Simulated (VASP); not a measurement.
# NaTa4F (P-43m) in VASP: notebook

The runs below take NaTa4F through single point, relaxation of cell and atoms, with PBE.

All numbers are computed with VASP 6.6.1; they aren't measurements. Logs are shortened: lines on timing, memory, paths and dates and some standing lists are left out, and cuts for length are marked.

**1. The cell of the first run**

The structure is cubic, space group P-43m (No. 215). Conventional cell: a = 4.948 Å, b = 4.948 Å, c = 4.948 Å, α = 90.00°, β = 90.00°, γ = 90.00°. Within 3.1 Å of Na (site symmetry -43m) lie 4 Ta at 2.34 Å. Ta (site symmetry 3m) has 1 F at 1.94 Å and 1 Na at 2.34 Å within 2.6 Å. Within 2.6 Å of F (site symmetry -43m) lie 4 Ta at 1.94 Å.

The cell was generated, and may not be a known phase.

**2. Single point, PBE**

INCAR

```
ALGO = Normal
EDIFF = 1E-7
ENCUT = 520
GGA = PE
ISIF = 2
ISMEAR = 0
LASPH = True
LCHARG = True
LELF = True
LREAL = False
LVHAR = True
LWAVE = False
NBANDS = 38
NELM = 60
PREC = Accurate
SIGMA = 0.1
```

KPOINTS

```
k-points
0
Gamma
  4 4 4
```

POSCAR

```
NaTa4F
1.0
    4.9483422948      0.0000000000      0.0000000000
    0.0000000000      4.9483422948      0.0000000000
    0.0000000000      0.0000000000      4.9483422948
Na Ta F
1 4 1
Direct
    0.5000000000      0.5000000000      0.5000000000
    0.2265116712      0.2265116712      0.2265116712
    0.7734883288      0.7734883288      0.2265116712
    0.7734883288      0.2265116712      0.7734883288
    0.2265116712      0.7734883288      0.7734883288
    0.0000000000      0.0000000000      0.0000000000
```

Potentials or basis: VASP PAW PBE potentials, release 64 (Na_pv, Ta_pv, F).

On the command line:

```console
$ cat potpaw_PBE.64/Na_pv/POTCAR potpaw_PBE.64/Ta_pv/POTCAR potpaw_PBE.64/F/POTCAR > POTCAR
$ mpirun -np 1 vasp_std > vasp.out
```

OUTCAR:

```text
EDIFF = 1E-7
   ENCUT = 520
   GGA = PE
   ISIF = 2
   ISMEAR = 0
   LASPH = True
   LREAL = False
   NELM = 60
   PREC = Accurate

 ion  position               nearest neighbor table
   1  0.500  0.500  0.500-   2 2.34   3 2.34   4 2.34   5 2.34
   2  0.227  0.227  0.227-   6 1.94   1 2.34   4 3.17   5 3.17   3 3.17   5 3.51   3 3.51   4 3.51
                             3 3.51   5 3.51   4 3.51
   3  0.773  0.773  0.227-   6 1.94   1 2.34   4 3.17   5 3.17   2 3.17   5 3.51   4 3.51   2 3.51
                             4 3.51   2 3.51   5 3.51
   4  0.773  0.227  0.773-   6 1.94   1 2.34   3 3.17   5 3.17   2 3.17   5 3.51   3 3.51   2 3.51
                             3 3.51   2 3.51   5 3.51
   5  0.227  0.773  0.773-   6 1.94   1 2.34   3 3.17   4 3.17   2 3.17   4 3.51   3 3.51   2 3.51
                             3 3.51   2 3.51   4 3.51
   6  0.000  0.000  0.000-   2 1.94   3 1.94   4 1.94   5 1.94

  LATTYP: Found a simple cubic cell.
 ALAT       =     4.9483422948

  Lattice vectors:

 A1 = (   4.9483422948,   0.0000000000,   0.0000000000)
 A2 = (   0.0000000000,   4.9483422948,   0.0000000000)
 A3 = (   0.0000000000,   0.0000000000,   4.9483422948)

Analysis of symmetry for initial positions (statically):
=====================================================================
 Subroutine PRICEL returns:
 Original cell was already a primitive cell.

 Routine SETGRP: Setting up the symmetry group for a
 simple cubic supercell.

 Subroutine GETGRP returns: Found 24 space group operations
 (whereof 24 operations were pure point group operations)
 out of a pool of 48 trial point group operations.

The static configuration has the point symmetry T_d .

Analysis of symmetry for dynamics (positions and initial velocities):
=====================================================================
 Subroutine PRICEL returns:
 Original cell was already a primitive cell.

 Routine SETGRP: Setting up the symmetry group for a
 simple cubic supercell.

 Subroutine GETGRP returns: Found 24 space group operations
 (whereof 24 operations were pure point group operations)
 out of a pool of 48 trial point group operations.

The dynamic configuration has the point symmetry T_d .

 Subroutine INISYM returns: Found 24 space group operations
 (whereof 24 operations are pure point group operations),
 and found     1 'primitive' translations

----------------------------------------------------------------------------------------

                                     Primitive cell

  volume of cell :     121.1656

  direct lattice vectors                    reciprocal lattice vectors
     4.948342295  0.000000000  0.000000000     0.202087879  0.000000000  0.000000000
     0.000000000  4.948342295  0.000000000     0.000000000  0.202087879  0.000000000
     0.000000000  0.000000000  4.948342295     0.000000000  0.000000000  0.202087879

  length of vectors
     4.948342295  4.948342295  4.948342295     0.202087879  0.202087879  0.202087879

  position of ions in fractional coordinates (direct lattice)
     0.500000000  0.500000000  0.500000000
     0.226511671  0.226511671  0.226511671
     0.773488329  0.773488329  0.226511671
     0.773488329  0.226511671  0.773488329
     0.226511671  0.773488329  0.773488329
     0.000000000  0.000000000  0.000000000

  ion indices of the primitive-cell ions
   primitive index   ion index
                 1           1
                 2           2
                 3           3
                 4           4
                 5           5
                 6           6

----------------------------------------------------------------------------------------

 KPOINTS: k-points

Automatic generation of k-mesh.
 Grid dimensions read from file:
 generate k-points for:    4    4    4

 Generating k-lattice:

  Cartesian coordinates                     Fractional coordinates (reciprocal lattice)
     0.050521970  0.000000000  0.000000000     0.250000000  0.000000000  0.000000000
     0.000000000  0.050521970  0.000000000     0.000000000  0.250000000  0.000000000
     0.000000000  0.000000000  0.050521970     0.000000000  0.000000000  0.250000000

  Length of vectors
     0.050521970  0.050521970  0.050521970

  Shift w.r.t. Gamma in fractional coordinates (k-lattice)
     0.000000000  0.000000000  0.000000000

 Subroutine IBZKPT returns following result:
 ===========================================

 Found     10 irreducible k-points:

 Following reciprocal coordinates:
            Coordinates               Weight
  0.000000  0.000000  0.000000      1.000000
  0.250000  0.000000  0.000000      6.000000
  0.500000  0.000000  0.000000      3.000000
  0.250000  0.250000  0.000000     12.000000
  0.500000  0.250000  0.000000     12.000000
  0.500000  0.500000  0.000000      3.000000
  0.250000  0.250000  0.250000      8.000000
  0.500000  0.250000  0.250000     12.000000
  0.500000  0.500000  0.250000      6.000000
  0.500000  0.500000  0.500000      1.000000
   k-points           NKPTS =     10   k-points in BZ     NKDIM =     10   number of bands    NBANDS=     38
   number of dos      NEDOS =    301   number of ions     NIONS =      6
   total plane-waves  NPLWV =  64000
   dimension x,y,z NGX =    40 NGY =   40 NGZ =   40
   dimension x,y,z NGXF=    80 NGYF=   80 NGZF=   80
   ions per type =               1   4   1
   NGX,Y,Z   is equivalent  to a cutoff of  13.44, 13.44, 13.44 a.u.
   NGXF,Y,Z  is equivalent  to a cutoff of  26.88, 26.88, 26.88 a.u.
 SYSTEM =  unknown system
   PREC   = accura    normal or accurate (medium, high low for compatibility)
   ISTART =      0    job   : 0-new  1-cont  2-samecut
   ICHARG =      2    charge: 1-file 2-atom 10-const
   ISPIN  =      1    spin polarized calculation?
   LNONCOLLINEAR =      F non collinear calculations
   LSORBIT =      F    spin-orbit coupling
   LASPH  =      T    aspherical Exc in radial PAW
   ENCUT  =  520.0 eV  38.22 Ry    6.18 a.u.   9.20  9.20  9.20*2*pi/ulx,y,z
   NELM   =     60;   NELMIN=  2; NELMDL= -5     # of ELM steps
   EDIFF  = 0.1E-06   stopping-criterion for ELM
   LREAL  =      F    real-space projection
   EDIFFG = 0.1E-05   stopping-criterion for IOM
   NSW    =      0    number of steps for IOM
   IBRION =     -1    ionic relax: 0-MD 1-quasi-New 2-CG
   NFREE  =      0    steps in history (QN), initial steepest desc. (CG)
   ISIF   =      2    stress and relaxation
   ISYM   =      2    0-nonsym 1-usesym 2-fastsym
   POTIM  = 0.5000    time-step for ionic-motion
   TEBEG  =    0.0;   TEEND  =   0.0 temperature during run
   PSTRESS=    0.0 pullay stress
   NELECT =      58.0000    total number of electrons
   NUPDOWN=      -1.0000    fix difference up-down
   EMIN   =  10.00;   EMAX   =-10.00  energy-range for DOS
   EFERMI =   0.00;   METHOD = LEGACY
   ISMEAR =     0;   SIGMA  =   0.10  broadening in eV -4-tet -1-fermi 0-gaus
   EFERMI_NEDOS =   21; number of points for ismear=-14 and -15
   IALGO  =     38    algorithm
   IMIX   =      4    mixing-type and parameters
     AMIX     =   0.40;   BMIX     =  1.00
     AMIX_MAG =   1.60;   BMIX_MAG =  1.00
  volume/ion in A,a.u.               =      20.19       136.28
  Fermi-wavevector in a.u.,A,eV,Ry     =   1.280632  2.420044 22.313812  1.640019
  Thomas-Fermi vector in A             =   2.413049
   LORBIT       =      0    0 simple, 1 ext, 2 COOP (PROOUT), +10 PAW based schemes
   GGA     = PE    functional components
   LHFCALC =     F    Hartree Fock is set to
   AEXX    =    0.0000 exact exchange contribution
   IVDW    =     0    specifies the selected vdW correction
   LEPSILON=     F    determine dielectric tensor
   LRPA    =     F    only Hartree local field effects (RPA)
 non-spin polarized calculation
 Gauss-broadening in eV      SIGMA  =   0.10
  energy-cutoff  :      520.00
  volume of cell :      121.17
 maximum number of plane-waves:      3294
 NGX is ok and might be reduce to    40

 number of electron      57.9999995 magnetization

 Free energy of the ion-electron system (eV)
  ---------------------------------------------------
  ext. energy  EPLUGINS =         0.00000000
  ---------------------------------------------------
  free energy    TOTEN  =       -37.80845361 eV

  energy without entropy =      -37.76623732  energy(sigma->0) =      -37.78734547

 E-fermi :   4.2353     XC(G=0): -10.8355

 val. band max:        4.2268928640   @ k =   0.5000   0.2500   0.0000
 cond. band min:       4.2906981973   @ k =   0.2500   0.2500   0.2500
 fundamental gap:      0.0638053333
 Fermi energy:         4.2353228883

 k-point     1 :       0.0000    0.0000    0.0000
  band No.  band energies     occupation
      1     -32.9085      2.00000
      2     -31.8367      2.00000
      3     -31.8367      2.00000
      4     -31.8367      2.00000
      5     -31.2793      2.00000
      6     -31.2793      2.00000
[... 30 lines left out ...]
     37       6.4749      0.00000
     38       6.4749      0.00000

 k-point     2 :       0.2500    0.0000    0.0000
  band No.  band energies     occupation
      1     -32.9119      2.00000
      2     -31.8362      2.00000
      3     -31.8362      2.00000
      4     -31.8308      2.00000
      5     -31.2668      2.00000
      6     -31.2591      2.00000
[... 30 lines left out ...]
     37       6.3142      0.00000
     38       6.6246      0.00000

 k-point     3 :       0.5000    0.0000    0.0000
  band No.  band energies     occupation
      1     -32.9153      2.00000
      2     -31.8358      2.00000
      3     -31.8358      2.00000
      4     -31.8250      2.00000
      5     -31.2507      2.00000
      6     -31.2092      2.00000
[... 30 lines left out ...]
     37       6.1650      0.00000
     38       6.2064      0.00000

 k-point     4 :       0.2500    0.2500    0.0000
  band No.  band energies     occupation
      1     -32.9142      2.00000
      2     -31.8362      2.00000
      3     -31.8355      2.00000
      4     -31.8295      2.00000
      5     -31.2524      2.00000
      6     -31.2517      2.00000
[... 30 lines left out ...]
     37       6.3485      0.00000
     38       6.4259      0.00000

 k-point     5 :       0.5000    0.2500    0.0000
  band No.  band energies     occupation
      1     -32.9165      2.00000
      2     -31.8359      2.00000
      3     -31.8351      2.00000
      4     -31.8279      2.00000
      5     -31.2421      2.00000
      6     -31.2224      2.00000
[... 30 lines left out ...]
     37       6.1065      0.00000
     38       6.5189      0.00000

 k-point     6 :       0.5000    0.5000    0.0000
  band No.  band energies     occupation
      1     -32.9176      2.00000
      2     -31.8343      2.00000
      3     -31.8343      2.00000
      4     -31.8324      2.00000
      5     -31.2344      2.00000
      6     -31.2344      2.00000
[... 30 lines left out ...]
     37       6.0182      0.00000
     38       6.3488      0.00000

 k-point     7 :       0.2500    0.2500    0.2500
  band No.  band energies     occupation
      1     -32.9153      2.00000
      2     -31.8372      2.00000
      3     -31.8372      2.00000
      4     -31.8293      2.00000
      5     -31.2491      2.00000
      6     -31.2491      2.00000
[... 30 lines left out ...]
     37       6.4292      0.00000
     38       6.6498      0.00000

 k-point     8 :       0.5000    0.2500    0.2500
  band No.  band energies     occupation
      1     -32.9164      2.00000
      2     -31.8390      2.00000
      3     -31.8361      2.00000
      4     -31.8314      2.00000
      5     -31.2469      2.00000
      6     -31.2360      2.00000
[... 30 lines left out ...]
     37       6.3394      0.00000
     38       6.4571      0.00000

 k-point     9 :       0.5000    0.5000    0.2500
  band No.  band energies     occupation
      1     -32.9164      2.00000
      2     -31.8384      2.00000
      3     -31.8384      2.00000
      4     -31.8374      2.00000
      5     -31.2465      2.00000
      6     -31.2465      2.00000
[... 30 lines left out ...]
     37       6.4908      0.00000
     38       6.4992      0.00000

 k-point    10 :       0.5000    0.5000    0.5000
  band No.  band energies     occupation
      1     -32.9151      2.00000
      2     -31.8424      2.00000
      3     -31.8424      2.00000
      4     -31.8424      2.00000
      5     -31.2558      2.00000
      6     -31.2558      2.00000
[... 30 lines left out ...]
     37       6.4679      0.00000
     38       6.4753      0.00000

------------------------ aborting loop because EDIFF is reached ----------------------------------------

  FORCE on cell =-STRESS in cart. coord.  units (eV):
  Direction    XX          YY          ZZ          XY          YZ          ZX
  --------------------------------------------------------------------------------------
  -------------------------------------------------------------------------------------
  Total        0.3140963      0.3140963      0.3140963     -0.0000000      0.0000000     -0.0000000
  in kB        4.1533089      4.1533089      4.1533089     -0.0000000      0.0000000     -0.0000000
  external PRESSURE =       4.1533089 kB  Pullay stress =       0.0000000 kB

 VOLUME and BASIS-vectors are now :
 -----------------------------------------------------------------------------
  energy-cutoff  :      520.00
  volume of cell :      121.17
      direct lattice vectors                 reciprocal lattice vectors
     4.948342295  0.000000000  0.000000000     0.202087879  0.000000000  0.000000000
     0.000000000  4.948342295  0.000000000     0.000000000  0.202087879  0.000000000
     0.000000000  0.000000000  4.948342295     0.000000000  0.000000000  0.202087879

 POSITION                                       TOTAL-FORCE (eV/Angst)
 -----------------------------------------------------------------------------------
      2.47417      2.47417      2.47417         0.000000     -0.000000     -0.000000
      1.12086      1.12086      1.12086         0.028377      0.028377      0.028377
      3.82749      3.82749      1.12086        -0.028377     -0.028377      0.028377
      3.82749      1.12086      3.82749        -0.028377      0.028377     -0.028377
      1.12086      3.82749      3.82749         0.028377     -0.028377     -0.028377
      0.00000      0.00000      0.00000        -0.000000      0.000000      0.000000
 -----------------------------------------------------------------------------------
    total drift:                               -0.000000     -0.000000     -0.000000

  FREE ENERGIE OF THE ION-ELECTRON SYSTEM (eV)
  ---------------------------------------------------
  free  energy   TOTEN  =       -37.8084536133 eV

  energy  without entropy=      -37.7662373182  energy(sigma->0) =      -37.78734547
```

Wall time 50 s (1 thread of Intel Xeon Platinum 8259CL at 2.50GHz (Skylake/Cascade Lake), shared host); peak memory 0.26 GiB.

What came out:

* Free energy: -37.8085 eV
* Pressure: 0.4 GPa
* Largest force: 0.049 eV/Å
* Band gap on the k mesh: zero (bands 29 and 30 overlap by 1.04 eV)

Forces in eV/Å, atoms in the order of the input:
```
Na   0.000  0.000  0.000
Ta   0.028  0.028  0.028
Ta  -0.028 -0.028  0.028
Ta  -0.028  0.028 -0.028
Ta   0.028 -0.028 -0.028
F    0.000  0.000  0.000
```

Caveat: spin-orbit coupling is left out, which moves the levels of the heavy elements.

**3. Relaxation of cell and atoms, PBE**

This run uses another cell than the first one, of 18.98 Å³/atom.

INCAR

```
SYSTEM = NaTa4F
PREC = Accurate
ENCUT = 600
EDIFF = 1E-6
ISMEAR = 0
SIGMA = 0.1
LREAL = .False.
LASPH = .True.
NELM = 100
ALGO = Normal
ISIF = 3
LWAVE = .False.
LCHARG = .False.
GGA = PE
IBRION = 2
NSW = 90
EDIFFG = -0.04
```

KPOINTS

```
Automatic mesh
0
Gamma
  4 4 4
  0 0 0
```

POSCAR

```
NaTa4F
1.0
    4.8468149700      0.0000000000      0.0000000000
    0.0000000000      4.8468149700      0.0000000000
    0.0000000000      0.0000000000      4.8468149700
Na Ta F
1 4 1
Direct
    0.5000000000      0.5000000000      0.5000000000
    0.1898623400      0.1898623400      0.1898623400
    0.8101376600      0.8101376600      0.1898623400
    0.8101376600      0.1898623400      0.8101376600
    0.1898623400      0.8101376600      0.8101376600
    0.0000000000      0.0000000000      0.0000000000
```

Potentials or basis: VASP PAW PBE potentials, release 64 (Na_pv, Ta_pv, F).

On the command line:

```console
$ cat potpaw_PBE.64/Na_pv/POTCAR potpaw_PBE.64/Ta_pv/POTCAR potpaw_PBE.64/F/POTCAR > POTCAR
$ mpirun -np 1 vasp_std > vasp.out
```

Run time: 7.2 min. Hardware: 1 thread of Intel Xeon Platinum 8259CL at 2.50GHz (Skylake/Cascade Lake), shared host; peak memory 0.28 GiB.

It converged, with:

| Property | Result |
| --- | --- |
| Free energy | -37.8087 eV |
| Relaxed volume | 20.35 Å³/atom |
| Relaxed cell | a = 4.961 Å, b = 4.961 Å, c = 4.961 Å, α = 90.00°, β = 90.00°, γ = 90.00° |
| Space group after relaxing (to 0.1 Å) | P-43m (No. 215) |
| Pressure after relaxing | -0.2 GPa |
| Largest force after relaxing | 0.032 eV/Å |
| Band gap on the k mesh | zero (bands 29 and 30 overlap by 1.03 eV) |

Forces on the atoms (eV/Å):
```
Na   0.000  0.000  0.000
Ta   0.019  0.019  0.019
Ta  -0.019 -0.019  0.019
Ta  -0.019  0.019 -0.019
Ta   0.019 -0.019 -0.019
F    0.000  0.000  0.000
```

Final structure:
```xyz
6
Lattice="4.9608 0.0000 0.0000 0.0000 4.9608 0.0000 0.0000 0.0000 4.9608" Properties=species:S:1:pos:R:3 pbc="T T T"
Na    2.4804    2.4804    2.4804
Ta    1.1223    1.1223    1.1223
Ta    3.8386    3.8386    1.1223
Ta    3.8386    1.1223    3.8386
Ta    1.1223    3.8386    3.8386
F     0.0000    0.0000    0.0000
```

Levels at points of the mesh, in eV from the Fermi level:
```csv
k point,band 26,band 27,band 28,band 29,band 30,band 31,band 32,band 33
"(0.00, 0.00, 0.00)",-0.50,0.09,0.09,0.65,0.65,0.65,1.54,1.54
"(0.50, 0.00, 0.00)",-1.37,-1.22,-0.74,0.16,0.16,0.28,0.45,1.13
"(0.50, 0.50, 0.00)",-1.44,-1.40,-0.53,-0.39,-0.39,0.20,0.32,0.32
"(0.50, 0.50, 0.50)",-0.92,-0.92,-0.92,-0.07,-0.07,-0.07,0.48,0.48
```

Caveat: spin-orbit coupling is left out, which moves the levels of the heavy elements.

The gap in the log of VASP goes by the Fermi energy; the results here count the filled bands.